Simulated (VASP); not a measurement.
# GeCl5 (P-6m2) in VASP: notebook, part 2 of 2

VASP 6.6.1. Earlier steps stand in the parts before.

**3. Single point, PBE**

This run uses another cell than the first one, of 36.21 Å³/atom.

Input file INCAR:

```
SYSTEM = GeCl5
ALGO     = Normal         ! electronic algorithm
EDIFF    = 1E-7           ! SCF threshold, eV
ENCUT    = 520            ! plane-wave cutoff, eV
GGA      = PE             ! functional
ISIF     = 2              ! what is computed and relaxed
ISMEAR   = 0              ! smearing method
LASPH    = .TRUE.         ! aspherical terms in the spheres
LCHARG   = .TRUE.         ! write CHGCAR
LELF     = .TRUE.         ! ELF
LREAL    = .FALSE.        ! projectors in reciprocal space
LVHAR    = .TRUE.       
LWAVE    = .FALSE.        ! write WAVECAR
NBANDS   = 34             ! bands
NELM     = 100            ! most SCF steps
PREC     = Accurate       ! precision mode
SIGMA    = 0.1            ! smearing width, eV
```

Input file KPOINTS:

```
k-points
0
G
  6 6 1
  0 0 0
```

Input file POSCAR:

```
GeCl5
1.0
    3.6872367500      0.0000000000      0.0000000000
   -1.8436183800      3.1932407000      0.0000000000
    0.0000000000      0.0000000000     18.4505125400
Ge Cl
1 5
Direct
    0.0000000000      0.0000000000      0.0000000000
    0.6666666700      0.3333333300      0.1697627500
    0.0000000000      0.0000000000      0.3333671700
    0.6666666700      0.3333333300      0.5000000000
    0.0000000000      0.0000000000      0.6666328300
    0.6666666700      0.3333333300      0.8302372500
```

Potentials or basis: VASP PAW PBE potentials, release 64 (Ge_d, Cl).

On the command line:

```sh
cat potpaw_PBE.64/Ge_d/POTCAR potpaw_PBE.64/Cl/POTCAR > POTCAR
mpirun -np 1 vasp_std > vasp.out
```

OUTCAR:

```text
SYSTEM = GeCl5
   EDIFF = 1E-7
   ENCUT = 520
   GGA = PE
   ISIF = 2
   ISMEAR = 0
   LASPH = .TRUE.
   LREAL = .FALSE.
   NELM = 100
   PREC = Accurate

 ion  position               nearest neighbor table
   1  0.000  0.000  0.000-
   2  0.667  0.333  0.170-
   3  0.000  0.000  0.333-
   4  0.667  0.333  0.500-
   5  0.000  0.000  0.667-
   6  0.667  0.333  0.830-

  LATTYP: Found a hexagonal cell.
 ALAT       =     3.6872367500
 C/A-ratio  =     5.0038860510

  Lattice vectors:

 A1 = (   3.6872367500,   0.0000000000,   0.0000000000)
 A2 = (  -1.8436183800,   3.1932407000,   0.0000000000)
 A3 = (   0.0000000000,   0.0000000000,  18.4505125400)

Analysis of symmetry for initial positions (statically):
=====================================================================
 Subroutine PRICEL returns:
 Original cell was already a primitive cell.

[... 157 lines left out ...]

  energy without entropy =       -7.26313562  energy(sigma->0) =       -7.32846375

 E-fermi :  -2.0580     XC(G=0):  -7.3401

 val. band max:       -2.0609179864   @ k =   0.3333   0.0000   0.0000
 cond. band min:      -2.0547088411   @ k =   0.1667   0.0000   0.0000
 fundamental gap:      0.0062091452
 Fermi energy:        -2.0579829946

 k-point     1 :       0.0000    0.0000    0.0000
  band No.  band energies     occupation
      1     -27.5573      2.00000
      2     -27.5249      2.00000
      3     -27.5249      2.00000
      4     -27.4514      2.00000
      5     -27.4514      2.00000
      6     -15.1226      2.00000
[... 248 lines left out ...]
     33       8.4151      0.00000
     34       8.5169      0.00000

------------------------ aborting loop because EDIFF is reached ----------------------------------------

  FORCE on cell =-STRESS in cart. coord.  units (eV):
  Direction    XX          YY          ZZ          XY          YZ          ZX
  --------------------------------------------------------------------------------------
  -------------------------------------------------------------------------------------
  Total       -5.8543793     -5.8543793     -8.1134853      0.0000000      0.0000000      0.0000000
  in kB      -43.1767873    -43.1767874    -59.8379795      0.0000001      0.0000000      0.0000000
  external PRESSURE =     -48.7305181 kB  Pullay stress =       0.0000000 kB

 VOLUME and BASIS-vectors are now :
 -----------------------------------------------------------------------------
  energy-cutoff  :      520.00
  volume of cell :      217.24
      direct lattice vectors                 reciprocal lattice vectors
     3.687236750  0.000000000  0.000000000     0.271205802  0.156580743  0.000000000
    -1.843618380  3.193240700  0.000000000     0.000000000  0.313161485  0.000000000
     0.000000000  0.000000000 18.450512540     0.000000000  0.000000000  0.054199036

 POSITION                                       TOTAL-FORCE (eV/Angst)
 -----------------------------------------------------------------------------------
      0.00000      0.00000      0.00000        -0.000000      0.000000      0.000000
      1.84362      1.06441      3.13221        -0.000000      0.000000     -0.829781
      0.00000      0.00000      6.15080        -0.000000      0.000000      0.105349
      1.84362      1.06441      9.22526         0.000000     -0.000000      0.000000
      0.00000      0.00000     12.29972        -0.000000      0.000000     -0.105349
      1.84362      1.06441     15.31830        -0.000000      0.000000      0.829781
 -----------------------------------------------------------------------------------
    total drift:                               -0.000055      0.000032      0.000000

  FREE ENERGIE OF THE ION-ELECTRON SYSTEM (eV)
  ---------------------------------------------------
  free  energy   TOTEN  =        -7.3937918884 eV

  energy  without entropy=       -7.2631356178  energy(sigma->0) =       -7.32846375
```

OSZICAR:

```text
N       E                     dE             d eps       ncg     rms          rms(c)
DAV:   1     0.433321573003E+03    0.43332E+03   -0.20672E+04   596   0.170E+03
DAV:   2     0.501122843607E+02   -0.38321E+03   -0.36262E+03   612   0.471E+02
DAV:   3    -0.824375751105E+01   -0.58356E+02   -0.57360E+02   512   0.131E+02
[... 19 lines left out ...]
DAV:  23    -0.739379539458E+01    0.15156E-04   -0.14370E-05   656   0.863E-03    0.284E-02
DAV:  24    -0.739379208713E+01    0.33075E-05   -0.50917E-06   574   0.587E-03    0.167E-02
DAV:  25    -0.739379252381E+01   -0.43668E-06   -0.43966E-07   460   0.225E-03    0.164E-02
DAV:  26    -0.739379191855E+01    0.60526E-06   -0.68553E-07   306   0.226E-03    0.111E-02
DAV:  27    -0.739379188837E+01    0.30179E-07   -0.19004E-07   388   0.163E-03
   1 F= -.73937919E+01 E0= -.73284638E+01  d E =-.130656E+00
```

stdout:

```text
POSCAR found type information on POSCAR GeCl
 POSCAR found :  2 types and       6 ions
 scaLAPACK will be used
 LDA part: xc-table for (Slater+PW92), standard interpolation
 POSCAR, INCAR and KPOINTS ok, starting setup
 FFT: planning ... GRIDC
 FFT: planning ... GRID_SOFT
 FFT: planning ... GRID
 WAVECAR not read
 entering main loop
```

Wall time 55 s (1 thread of Intel Xeon 6975P-C (Granite Rapids), shared host); peak memory 0.31 GiB.

What came out:

- Free energy: -7.3938 eV
- Pressure: -4.9 GPa
- Largest force: 0.830 eV/Å
- Band gap on the k mesh: zero (an odd number of electrons rules out a gap without spin polarisation)

Forces in eV/Å, atoms in the order of the input:
```
Ge   0.000  0.000  0.000
Cl   0.000  0.000 -0.830
Cl   0.000  0.000  0.105
Cl   0.000  0.000  0.000
Cl   0.000  0.000 -0.105
Cl   0.000  0.000  0.830
```

Caveat: the cell stands under tension; an odd number of electrons without spin polarisation forces a metal; a magnetic or distorted state may lie lower.

**4. Single point, PBE**

Input file INCAR:

```
SYSTEM = GeCl5
PREC     = Accurate       ! precision mode
ENCUT    = 520            ! plane-wave cutoff, eV
EDIFF    = 1E-7           ! SCF threshold, eV
ISMEAR   = 0              ! smearing method
SIGMA    = 0.1            ! smearing width, eV
LREAL    = .FALSE.        ! projectors in reciprocal space
LASPH    = .TRUE.         ! aspherical terms in the spheres
NELM     = 100            ! most SCF steps
ALGO     = Normal         ! electronic algorithm
ISIF     = 2              ! what is computed and relaxed
LWAVE    = .FALSE.        ! write WAVECAR
LCHARG   = .FALSE.        ! write CHGCAR
GGA      = PE             ! functional
NBANDS   = 34             ! bands
```

Input file KPOINTS:

```
Automatic mesh
0
G
  6 6 2
  0 0 0
```

Input file POSCAR:

```
GeCl5
1.0
    3.7298734490      0.0000000000      0.0000000000
   -1.8649367245      3.2301651597      0.0000000000
    0.0000000000      0.0000000000     13.8382315598
Ge Cl
1 5
Direct
    0.0000000000      0.0000000000      0.0000000000
    0.6666666667      0.3333333333      0.1197252068
    0.0000000000      0.0000000000      0.3680279538
    0.6666666667      0.3333333333      0.5000000000
    0.0000000000      0.0000000000      0.6319720462
    0.6666666667      0.3333333333      0.8802747932
```

Potentials or basis: VASP PAW PBE potentials, release 64 (Ge_d, Cl).

On the command line:

```sh
cat potpaw_PBE.64/Ge_d/POTCAR potpaw_PBE.64/Cl/POTCAR > POTCAR
mpirun -np 1 vasp_std > vasp.out
```

OUTCAR:

```text
SYSTEM = GeCl5
   PREC = Accurate
   ENCUT = 520
   EDIFF = 1E-7
   ISMEAR = 0
   LREAL = .FALSE.
   LASPH = .TRUE.
   NELM = 100
   ISIF = 2
   GGA = PE

 ion  position               nearest neighbor table
   1  0.000  0.000  0.000-   2 2.72   6 2.72   2 2.72   6 2.72   2 2.72   6 2.72
   2  0.667  0.333  0.120-   1 2.72   1 2.72   1 2.72
   3  0.000  0.000  0.368-
   4  0.667  0.333  0.500-
   5  0.000  0.000  0.632-
   6  0.667  0.333  0.880-   1 2.72   1 2.72   1 2.72

  LATTYP: Found a hexagonal cell.
 ALAT       =     3.7298734490
 C/A-ratio  =     3.7101075275

  Lattice vectors:

 A1 = (   3.7298734490,   0.0000000000,   0.0000000000)
 A2 = (  -1.8649367245,   3.2301651597,   0.0000000000)
 A3 = (   0.0000000000,   0.0000000000,  13.8382315598)

Analysis of symmetry for initial positions (statically):
=====================================================================
 Subroutine PRICEL returns:
 Original cell was already a primitive cell.

 Routine SETGRP: Setting up the symmetry group for a
 hexagonal supercell.

 Subroutine GETGRP returns: Found 12 space group operations
 (whereof 12 operations were pure point group operations)
 out of a pool of 24 trial point group operations.

The static configuration has the point symmetry D_3h.

Analysis of symmetry for dynamics (positions and initial velocities):
=====================================================================
 Subroutine PRICEL returns:
 Original cell was already a primitive cell.

 Routine SETGRP: Setting up the symmetry group for a
 hexagonal supercell.

[... 116 lines left out ...]
   ISMEAR =     0;   SIGMA  =   0.10  broadening in eV -4-tet -1-fermi 0-gaus
   EFERMI_NEDOS =   21; number of points for ismear=-14 and -15
   IALGO  =     38    algorithm
   IMIX   =      4    mixing-type and parameters
     AMIX     =   0.40;   BMIX     =  1.00
     AMIX_MAG =   1.60;   BMIX_MAG =  1.00
  volume/ion in A,a.u.               =      27.79       187.52
  Fermi-wavevector in a.u.,A,eV,Ry     =   1.088446  2.056865 16.119034  1.184716
  Thomas-Fermi vector in A             =   2.224628
   LORBIT       =      0    0 simple, 1 ext, 2 COOP (PROOUT), +10 PAW based schemes
   GGA     = PE    functional components
   LHFCALC =     F    Hartree Fock is set to
   AEXX    =    0.0000 exact exchange contribution
   IVDW    =     0    specifies the selected vdW correction
   LEPSILON=     F    determine dielectric tensor
   LRPA    =     F    only Hartree local field effects (RPA)
 non-spin polarized calculation
 Gauss-broadening in eV      SIGMA  =   0.10
  energy-cutoff  :      520.00
  volume of cell :      166.72
 maximum number of plane-waves:      4509
 NGX is ok and might be reduce to    28

 number of electron      49.0000015 magnetization

 Free energy of the ion-electron system (eV)
  ---------------------------------------------------
  ext. energy  EPLUGINS =         0.00000000
  ---------------------------------------------------
  free energy    TOTEN  =       -12.98799743 eV

  energy without entropy =      -12.93792270  energy(sigma->0) =      -12.96296006

 E-fermi :   0.2735     XC(G=0):  -8.1261

 val. band max:        0.2733861041   @ k =   0.1667   0.1667   0.0000
 cond. band min:       0.2815213499   @ k =   0.1667   0.1667   0.5000
 fundamental gap:      0.0081352458
 Fermi energy:         0.2735256745

 k-point     1 :       0.0000    0.0000    0.0000
  band No.  band energies     occupation
      1     -23.9872      2.00000
      2     -23.9872      2.00000
      3     -23.9619      2.00000
      4     -23.9609      2.00000
      5     -23.9609      2.00000
      6     -15.1291      2.00000
[... 507 lines left out ...]
     33      10.3086      0.00000
     34      10.4141      0.00000

------------------------ aborting loop because EDIFF is reached ----------------------------------------

  FORCE on cell =-STRESS in cart. coord.  units (eV):
  Direction    XX          YY          ZZ          XY          YZ          ZX
  --------------------------------------------------------------------------------------
  -------------------------------------------------------------------------------------
  Total       -0.0642721     -0.0642721      0.0514531      0.0000000      0.0000000      0.0000000
  in kB       -0.6176380     -0.6176380      0.4944504      0.0000000      0.0000000      0.0000000
  external PRESSURE =      -0.2469419 kB  Pullay stress =       0.0000000 kB

 VOLUME and BASIS-vectors are now :
 -----------------------------------------------------------------------------
  energy-cutoff  :      520.00
  volume of cell :      166.72
      direct lattice vectors                 reciprocal lattice vectors
     3.729873449  0.000000000  0.000000000     0.268105611  0.154790847  0.000000000
    -1.864936724  3.230165160  0.000000000     0.000000000  0.309581693  0.000000000
     0.000000000  0.000000000 13.838231560     0.000000000  0.000000000  0.072263569

 POSITION                                       TOTAL-FORCE (eV/Angst)
 -----------------------------------------------------------------------------------
      0.00000      0.00000      0.00000        -0.000000     -0.000000      0.000000
      1.86494      1.07672      1.65679         0.000000     -0.000000     -0.011950
      0.00000      0.00000      5.09286        -0.000000     -0.000000     -0.018677
      1.86494      1.07672      6.91912         0.000000     -0.000000      0.000000
      0.00000      0.00000      8.74538        -0.000000     -0.000000      0.018677
      1.86494      1.07672     12.18145        -0.000000      0.000000      0.011950
 -----------------------------------------------------------------------------------
    total drift:                               -0.000000      0.000000      0.000000

  FREE ENERGIE OF THE ION-ELECTRON SYSTEM (eV)
  ---------------------------------------------------
  free  energy   TOTEN  =       -12.9879974264 eV

  energy  without entropy=      -12.9379226975  energy(sigma->0) =      -12.96296006
```

stdout:

```text
POSCAR found type information on POSCAR GeCl
 POSCAR found :  2 types and       6 ions
 scaLAPACK will be used
 LDA part: xc-table for (Slater+PW92), standard interpolation
 POSCAR, INCAR and KPOINTS ok, starting setup
 FFT: planning ... GRIDC
 FFT: planning ... GRID_SOFT
 FFT: planning ... GRID
 WAVECAR not read
 entering main loop
```

It took 69 s on 1 thread of Intel Xeon 6975P-C (Granite Rapids), shared host; peak memory 0.29 GiB.

What came out:

```
Free energy            : -12.9880 eV
Pressure               : 0.0 GPa
Largest force          : 0.019 eV/Å
Band gap on the k mesh : zero (an odd number of electrons rules out a gap without spin polarisation)
```

Forces in eV/Å, atoms in the order of the input:
```
Ge   0.000  0.000  0.000
Cl   0.000  0.000 -0.012
Cl   0.000  0.000 -0.019
Cl   0.000  0.000  0.000
Cl   0.000  0.000  0.019
Cl   0.000  0.000  0.012
```

Levels at points of the mesh, in eV from the Fermi level:
```
           k point  band 22  band 23  band 24  band 25  band 26  band 27
(0.00, 0.00, 0.00)    -0.77    -0.74    -0.25    -0.25    -0.19     3.25
(0.50, 0.00, 0.00)    -1.16    -0.95    -0.15    -0.02     0.05     2.57
(0.00, 0.00, 0.50)    -0.77    -0.77    -0.25    -0.25    -0.10     3.23
(0.50, 0.00, 0.50)    -1.16    -0.98    -0.14     0.00     0.05     2.57
```

Caveat: this functional lacks dispersion, which binds layers or chains, so the pressure and a relaxed spacing across them are unreliable; an odd number of electrons without spin polarisation forces a metal; a magnetic or distorted state may lie lower.

**5. The runs side by side**

```csv
cell,k mesh,gap on the mesh (eV),pressure (GPa),largest force (eV/Å)
"a = 3.730, b = 3.730, c = 13.838 Å, angles 90.0, 90.0, 120.0°, 6 atoms, atomic positions A",6 × 6 × 1,none,0.0,0.02
"a = 3.687, b = 3.687, c = 18.451 Å, angles 90.0, 90.0, 120.0°, 6 atoms, atomic positions B",6 × 6 × 1,none,-4.9,0.83
"a = 3.730, b = 3.730, c = 13.838 Å, angles 90.0, 90.0, 120.0°, 6 atoms, atomic positions A",6 × 6 × 2,none,0.0,0.02
```

Alike in all rows: task single point; level PBE; potentials or basis VASP PAW PBE potentials, release 64 (Ge_d, Cl); no spin polarisation; cutoff (eV) 520; smearing gaussian 0.1 eV.

Caveats: some runs use coarse meshes; an odd number of electrons without spin polarisation forces a metal; a magnetic or distorted state may lie lower; this functional lacks dispersion, which binds layers or chains, so the pressure and a relaxed spacing across them are unreliable (at least some runs); the cell stands under tension (at least some runs).

Absolute energies hang on the potentials; compare differences alone.

The gap in the log of VASP goes by the Fermi energy; the results here count the filled bands.